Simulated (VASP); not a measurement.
# Sn (C2/m) in VASP: notebook

The runs below take Sn through single point, with PBEsol.

Everything below comes from runs of VASP 6.6.1. Logs are shortened: lines on timing, memory, paths and dates and some standing lists are left out, and cuts for length are marked.

## 1. The cell of the first run

The structure is monoclinic, space group C2/m (No. 12). The conventional cell has a = 5.872 Å, b = 3.453 Å, c = 12.365 Å, α = 90.00°, β = 102.70°, γ = 90.00°. Sn (site symmetry m) has 13 Sn at 3.41 to 4.68 Å within 4.7 Å. Within 4.7 Å of Sn (site symmetry m) lie 14 Sn at 3.41 to 4.68 Å.

## 2. Single point, PBEsol (the distance across one plane changed)

Contents of INCAR:

```
PREC = Accurate ; ENCUT = 520
EDIFF = 1E-7 ; ISMEAR = 0
SIGMA = 0.15 ; LREAL = False
LASPH = True ; NELM = 80
ALGO = Fast ; ISIF = 2
LWAVE = False ; LCHARG = False
GGA = PS ; NBANDS = 36
```

Contents of KPOINTS:

```
regular mesh
0
Gamma
  16 16 4
```

Contents of POSCAR:

```
Sn
1.0
   -1.7265390000      1.7755470000     -2.3383420000
   -1.7265390000     -1.7755470000      2.3383420000
    0.0000000000     11.2505996133      5.1302384828
Sn
4
Direct
    0.0251799201     -0.0251799201      0.8205967508
    0.2535971314      0.7464028686      0.1172281073
    0.5107913943      0.4892086057      0.3516843218
    0.7679856572      0.2320143428      0.5861405363
```

Potentials or basis: VASP PAW PBE potentials, release 64 (Sn_d).

Started as:

```sh
$ cat potpaw_PBE.64/Sn_d/POTCAR > POTCAR
$ mpirun -np 1 vasp_std > vasp.out
```

OUTCAR:

```text
PREC = Accurate
   ENCUT = 520
   EDIFF = 1E-7
   ISMEAR = 0
   LREAL = False
   LASPH = True
   NELM = 80
   ISIF = 2
   GGA = PS

 ion  position               nearest neighbor table
   1  0.025  0.975  0.821-   4 3.41   4 3.41   4 3.55
   2  0.254  0.746  0.117-   3 3.41   3 3.41   3 3.55
   3  0.511  0.489  0.352-   2 3.41   4 3.41   2 3.41   4 3.41   2 3.55   4 3.55
   4  0.768  0.232  0.586-   3 3.41   1 3.41   3 3.41   1 3.41   1 3.55   3 3.55

  LATTYP: Found a base centered monoclinic cell.
 ALAT       =     5.8721071033
 B/A-ratio  =     0.5880475167
 C/A-ratio  =     2.1057322776
 COS(beta)  =    -0.2197993253

  Lattice vectors:

 A1 = (  -1.7265390000,  -1.7755470000,   2.3383420000)
 A2 = (   1.7265390000,  -1.7755470000,   2.3383420000)
 A3 = (   0.0000000000,  11.2505996133,   5.1302384828)

Analysis of symmetry for initial positions (statically):
=====================================================================
 Subroutine PRICEL returns:
 Original cell was already a primitive cell.

 Routine SETGRP: Setting up the symmetry group for a
 base centered monoclinic supercell.

 Subroutine GETGRP returns: Found  4 space group operations
 (whereof  2 operations were pure point group operations)
 out of a pool of  4 trial point group operations.

The static configuration has the point symmetry C_1h.
 The point group associated with its full space group is C_2h.

Analysis of symmetry for dynamics (positions and initial velocities):
=====================================================================
 Subroutine PRICEL returns:
 Original cell was already a primitive cell.

 Routine SETGRP: Setting up the symmetry group for a
 base centered monoclinic supercell.

 Subroutine GETGRP returns: Found  4 space group operations
 (whereof  2 operations were pure point group operations)
 out of a pool of  4 trial point group operations.

The dynamic configuration has the point symmetry C_1h.
 The point group associated with its full space group is C_2h.

 Subroutine INISYM returns: Found  4 space group operations
 (whereof  2 operations are pure point group operations),
 and found     1 'primitive' translations

----------------------------------------------------------------------------------------

                                     Primitive cell

  volume of cell :     122.2967

  direct lattice vectors                    reciprocal lattice vectors
    -1.726539000  1.775547000 -2.338342000    -0.289596702  0.072426768 -0.158831714
    -1.726539000 -1.775547000  2.338342000    -0.289596702 -0.072426768  0.158831714
     0.000000000 11.250599613  5.130238483     0.000000000  0.066023658  0.050133003

  length of vectors
     3.406075069  3.406075069 12.365085465     0.338141095  0.338141095  0.082900189

  position of ions in fractional coordinates (direct lattice)
     0.025179920  0.974820080  0.820596751
     0.253597131  0.746402869  0.117228107
     0.510791394  0.489208606  0.351684322
     0.767985657  0.232014343  0.586140536

  ion indices of the primitive-cell ions
   primitive index   ion index
                 1           1
                 2           2
                 3           3
                 4           4

----------------------------------------------------------------------------------------

 KPOINTS: regular mesh

Automatic generation of k-mesh.
 Grid dimensions read from file:
 generate k-points for:   16   16    4

 Generating k-lattice:

  Cartesian coordinates                     Fractional coordinates (reciprocal lattice)
    -0.018099794  0.004526673 -0.009926982     0.062500000  0.000000000  0.000000000
    -0.018099794 -0.004526673  0.009926982     0.000000000  0.062500000 -0.000000000
     0.000000000  0.016505914  0.012533251    -0.000000000  0.000000000  0.250000000

  Length of vectors
     0.021133818  0.021133818  0.020725047

  Shift w.r.t. Gamma in fractional coordinates (k-lattice)
     0.000000000  0.000000000  0.000000000

 Subroutine IBZKPT returns following result:
 ===========================================

 Found    282 irreducible k-points:

 Following reciprocal coordinates:
            Coordinates               Weight
  0.000000  0.000000  0.000000      1.000000
  0.062500 -0.000000  0.000000      4.000000
  0.125000 -0.000000  0.000000      4.000000
  0.187500 -0.000000  0.000000      4.000000
  0.250000 -0.000000  0.000000      4.000000
  0.312500 -0.000000  0.000000      4.000000
[... 16 lines left out ...]
 -0.125000  0.062500 -0.000000      4.000000
 -0.062500  0.062500 -0.000000      2.000000
 [... further k-points ...]
   k-points           NKPTS =    282   k-points in BZ     NKDIM =    282   number of bands    NBANDS=     36
   number of dos      NEDOS =    301   number of ions     NIONS =      4
   total plane-waves  NPLWV =  75264
   dimension x,y,z NGX =    28 NGY =   28 NGZ =   96
   dimension x,y,z NGXF=    56 NGYF=   56 NGZF=  192
   ions per type =               4
   NGX,Y,Z   is equivalent  to a cutoff of  13.67, 13.67, 12.91 a.u.
   NGXF,Y,Z  is equivalent  to a cutoff of  27.33, 27.33, 25.81 a.u.
 SYSTEM =  unknown system
   PREC   = accura    normal or accurate (medium, high low for compatibility)
   ISTART =      0    job   : 0-new  1-cont  2-samecut
   ICHARG =      2    charge: 1-file 2-atom 10-const
   ISPIN  =      1    spin polarized calculation?
   LNONCOLLINEAR =      F non collinear calculations
   LSORBIT =      F    spin-orbit coupling
   LASPH  =      T    aspherical Exc in radial PAW
   ENCUT  =  520.0 eV  38.22 Ry    6.18 a.u.   6.33  6.33 22.99*2*pi/ulx,y,z
   NELM   =     80;   NELMIN=  2; NELMDL= -5     # of ELM steps
   EDIFF  = 0.1E-06   stopping-criterion for ELM
   LREAL  =      F    real-space projection
   EDIFFG = 0.1E-05   stopping-criterion for IOM
   NSW    =      0    number of steps for IOM
   IBRION =     -1    ionic relax: 0-MD 1-quasi-New 2-CG
   NFREE  =      0    steps in history (QN), initial steepest desc. (CG)
   ISIF   =      2    stress and relaxation
   ISYM   =      2    0-nonsym 1-usesym 2-fastsym
   POTIM  = 0.5000    time-step for ionic-motion
   TEBEG  =    0.0;   TEEND  =   0.0 temperature during run
   PSTRESS=    0.0 pullay stress
   NELECT =      56.0000    total number of electrons
   NUPDOWN=      -1.0000    fix difference up-down
   EMIN   =  10.00;   EMAX   =-10.00  energy-range for DOS
   EFERMI =   0.00;   METHOD = LEGACY
   ISMEAR =     0;   SIGMA  =   0.15  broadening in eV -4-tet -1-fermi 0-gaus
   EFERMI_NEDOS =   21; number of points for ismear=-14 and -15
   IALGO  =     68    algorithm
   IMIX   =      4    mixing-type and parameters
     AMIX     =   0.40;   BMIX     =  1.00
     AMIX_MAG =   1.60;   BMIX_MAG =  1.00
  volume/ion in A,a.u.               =      30.57       206.32
  Fermi-wavevector in a.u.,A,eV,Ry     =   1.261825  2.384504 21.663238  1.592203
  Thomas-Fermi vector in A             =   2.395265
   LORBIT       =      0    0 simple, 1 ext, 2 COOP (PROOUT), +10 PAW based schemes
   GGA     = PS    functional components
   LHFCALC =     F    Hartree Fock is set to
   AEXX    =    0.0000 exact exchange contribution
   IVDW    =     0    specifies the selected vdW correction
   LEPSILON=     F    determine dielectric tensor
   LRPA    =     F    only Hartree local field effects (RPA)
 non-spin polarized calculation
 RMM-DIIS sequential band-by-band and
 Gauss-broadening in eV      SIGMA  =   0.15
  energy-cutoff  :      520.00
  volume of cell :      122.30
 maximum number of plane-waves:      3320
 NGX is ok and might be reduce to    28

 number of electron      55.9999990 magnetization

 Free energy of the ion-electron system (eV)
  ---------------------------------------------------
  ext. energy  EPLUGINS =         0.00000000
  ---------------------------------------------------
  free energy    TOTEN  =       -16.56902023 eV

  energy without entropy =      -16.54100670  energy(sigma->0) =      -16.55501347

 E-fermi :   6.6258     XC(G=0):  -9.9281

 val. band max:        6.6235663085   @ k =   0.2500   0.0625   0.2500
 cond. band min:       6.6262541149   @ k =   0.2500   0.1250   0.0000
 fundamental gap:      0.0026878064
 Fermi energy:         6.6257936280

 k-point     1 :       0.0000    0.0000    0.0000
  band No.  band energies     occupation
      1     -14.8142      2.00000
      2     -14.8052      2.00000
      3     -14.7996      2.00000
      4     -14.7970      2.00000
      5     -14.7930      2.00000
      6     -14.7922      2.00000
[... 28 lines left out ...]
     35      13.7361      0.00000
     36      14.0730      0.00000

 k-point     2 :       0.0625   -0.0000    0.0000
  band No.  band energies     occupation
      1     -14.8119      2.00000
      2     -14.8063      2.00000
      3     -14.7999      2.00000
      4     -14.7954      2.00000
      5     -14.7917      2.00000
      6     -14.7894      2.00000
[... 28 lines left out ...]
     35      13.4513      0.00000
     36      13.7651      0.00000

 k-point     3 :       0.1250   -0.0000    0.0000
  band No.  band energies     occupation
      1     -14.8131      2.00000
      2     -14.8079      2.00000
      3     -14.7998      2.00000
      4     -14.7931      2.00000
      5     -14.7875      2.00000
      6     -14.7856      2.00000
[... 28 lines left out ...]
     35      13.1040      0.00000
     36      13.5201      0.00000
[... 742 lines left out ...]
 k-point    23 :      -0.1250    0.0625   -0.0000
  band No.  band energies     occupation
      1     -14.8073      2.00000
      2     -14.8066      2.00000
      3     -14.7948      2.00000
      4     -14.7912      2.00000
      5     -14.7888      2.00000
      6     -14.7839      2.00000
[... 28 lines left out ...]
     35      13.1733      0.00000
     36      13.3555      0.00000

 k-point    24 :      -0.0625    0.0625   -0.0000
  band No.  band energies     occupation
      1     -14.8113      2.00000
      2     -14.8047      2.00000
      3     -14.7966      2.00000
      4     -14.7920      2.00000
      5     -14.7919      2.00000
      6     -14.7891      2.00000
[... 28 lines left out ...]
     35      13.2919      0.00000
     36      13.8565      0.00000

 [... further k-points ...]

------------------------ aborting loop because EDIFF is reached ----------------------------------------

  FORCE on cell =-STRESS in cart. coord.  units (eV):
  Direction    XX          YY          ZZ          XY          YZ          ZX
  --------------------------------------------------------------------------------------
  -------------------------------------------------------------------------------------
  Total       -3.3729681     -3.5922491     -3.6083612      0.0000000     -0.0274285      0.0000000
  in kB      -44.1883693    -47.0611124    -47.2721927      0.0000000     -0.3593336      0.0000000
  external PRESSURE =     -46.1738915 kB  Pullay stress =       0.0000000 kB

 VOLUME and BASIS-vectors are now :
 -----------------------------------------------------------------------------
  energy-cutoff  :      520.00
  volume of cell :      122.30
      direct lattice vectors                 reciprocal lattice vectors
    -1.726539000  1.775547000 -2.338342000    -0.289596702  0.072426768 -0.158831714
    -1.726539000 -1.775547000  2.338342000    -0.289596702 -0.072426768  0.158831714
     0.000000000 11.250599613  5.130238483     0.000000000  0.066023658  0.050133003

 POSITION                                       TOTAL-FORCE (eV/Angst)
 -----------------------------------------------------------------------------------
     -1.72654      7.54607      6.43044         0.000000      0.009061      0.019646
     -1.72654      0.44389      1.75376         0.000000     -0.009061     -0.019646
     -1.72654      3.99498      1.75376         0.000000     -0.097667     -0.080465
     -1.72654      7.54607      1.75376         0.000000      0.097667      0.080465
 -----------------------------------------------------------------------------------
    total drift:                               -0.000000      0.000010      0.000028

  FREE ENERGIE OF THE ION-ELECTRON SYSTEM (eV)
  ---------------------------------------------------
  free  energy   TOTEN  =       -16.5690202341 eV

  energy  without entropy=      -16.5410066991  energy(sigma->0) =      -16.55501347
```

Wall time 45 min (1 thread of Intel Xeon 8259CL, shared host); peak memory 0.9 GiB.

What came out:

* Free energy: -16.5690 eV
* Pressure: -4.6 GPa
* Largest force: 0.127 eV/Å
* Band gap on the k mesh: zero (bands 28 and 29 overlap by 7.08 eV)

Forces in eV/Å, atoms in the order of the input:
```
Sn   0.000  0.009  0.020
Sn   0.000 -0.009 -0.020
Sn   0.000 -0.098 -0.080
Sn   0.000  0.098  0.080
```

Stress tensor (GPa, compression positive):
```
-4.42  0.00  0.00
 0.00 -4.71 -0.04
 0.00 -0.04 -4.73
```

Caveat: the cell differs from its parent crystal (the distance across one plane changed); the cell stands under tension; the PAW data sets were made with another functional, which shifts forces and pressure a little; spin-orbit coupling is left out, which moves the levels of the heavy elements.

## 3. Single point, PBEsol (the distance across one plane changed)

Contents of INCAR:

```
SYSTEM = Sn
PREC = Accurate
ENCUT = 520
EDIFF = 1E-6
ISMEAR = 0
SIGMA = 0.15
LREAL = .False.
LASPH = .True.
NELM = 60
ALGO = Fast
ISIF = 2
LWAVE = .False.
LCHARG = .False.
GGA = PS
NBANDS = 36
```

Contents of KPOINTS:

```
regular mesh
0
Gamma
  16 16 4
  0 0 0
```

Contents of POSCAR:

```
Sn
1.0
   -1.7265390000      1.7755470000     -2.3383420000
   -1.7265390000     -1.7755470000      2.3383420000
    0.0000000000     13.0425524532      6.4909019311
Sn
4
Direct
    0.0848862387     -0.0848862387      0.6915964317
    0.2621266055      0.7378733945      0.0987994902
    0.5363798166      0.4636201834      0.2963984707
    0.8106330276      0.1893669724      0.4939974512
```

Potentials or basis: VASP PAW PBE potentials, release 64 (Sn_d).

Started as:

```sh
$ cat potpaw_PBE.64/Sn_d/POTCAR > POTCAR
$ mpirun -np 1 vasp_std > vasp.out
```

Run time: 33 min. Hardware: 1 thread of Oxide Virtual Turin-like, shared host; peak memory 1 GiB.

Results (log left out):

```
Free energy            : -16.2721 eV
Pressure               : -3.8 GPa
Largest force          : 0.371 eV/Å
Band gap on the k mesh : zero (bands 28 and 29 overlap by 5.77 eV)
```

Forces on the atoms (eV/Å):
```
Sn   0.000 -0.301 -0.218
Sn   0.000  0.301  0.218
Sn   0.000 -0.180 -0.150
Sn   0.000  0.180  0.150
```

Stress tensor (GPa, compression positive):
```
-3.98  0.00  0.00
 0.00 -3.60  0.59
 0.00  0.59 -3.68
```

Levels at points of the mesh, in eV from the Fermi level:
```
           k point  band 24  band 25  band 26  band 27  band 28  band 29  band 30  band 31  band 32  band 33
(0.00, 0.00, 0.00)    -7.43    -3.58    -1.37     0.66     4.41     5.03     5.46     6.02     6.12     6.44
(0.50, 0.00, 0.00)    -5.41    -3.86    -3.17    -2.67    -2.24     0.55     1.09     1.91     2.54     3.19
(0.50, 0.50, 0.00)    -4.82    -4.00    -3.17    -2.45    -2.22     0.71     0.77     2.12     2.24     2.84
(0.00, 0.00, 0.50)    -7.45    -3.49    -1.66     1.35     2.97     5.46     6.02     6.12     6.44     6.58
(0.50, 0.00, 0.50)    -5.40    -3.87    -3.17    -2.67    -2.24     0.56     1.10     1.81     2.54     3.20
(0.50, 0.50, 0.50)    -4.83    -4.00    -3.19    -2.43    -2.21     0.67     0.68     2.12     2.47     2.84
```

Caveat: the cell differs from its parent crystal (the distance across one plane changed); the cell stands under tension; the PAW data sets were made with another functional, which shifts forces and pressure a little; spin-orbit coupling is left out, which moves the levels of the heavy elements.
